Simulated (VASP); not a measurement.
A run of VASP 6.6.1:

The input INCAR:

```
PREC = Accurate
ENCUT = 600
EDIFF = 1E-6
ISMEAR = 0
SIGMA = 0.02
LREAL = False
LASPH = True
NELM = 120
ALGO = Normal
ISIF = 2
LWAVE = False
LCHARG = True
GGA = PE
LELF = True
LVHAR = True
NBANDS = 17
GGA_COMPAT = False
```

The input KPOINTS:

```
regular mesh
0
Gamma
  12 12 12
```

The input POSCAR:

```
PbO
1.0
    3.2150766729      0.0000000000      0.0000000000
    0.0000000000      3.2150766729      0.0000000000
    0.0000000000      0.0000000000      3.2150766729
Pb O
1 1
Direct
    0.5000000000      0.5000000000      0.5000000000
    0.0000000000      0.0000000000      0.0000000000
```

Potentials or basis: VASP PAW PBE potentials, release 64 (Pb_d, O).

Command:

```console
$ cat potpaw_PBE.64/Pb_d/POTCAR potpaw_PBE.64/O/POTCAR > POTCAR
$ mpirun -np 1 vasp_std > vasp.out
```

Hardware: 1 thread of Intel Xeon 8481C (shared host).

**Question.** Estimate the wall time of this run.

**Answer.** Run time: 34 s on 1 thread of Intel Xeon 8481C (shared host), peak memory 0.2 GiB. Counts: scf iterations 13, k points 84.
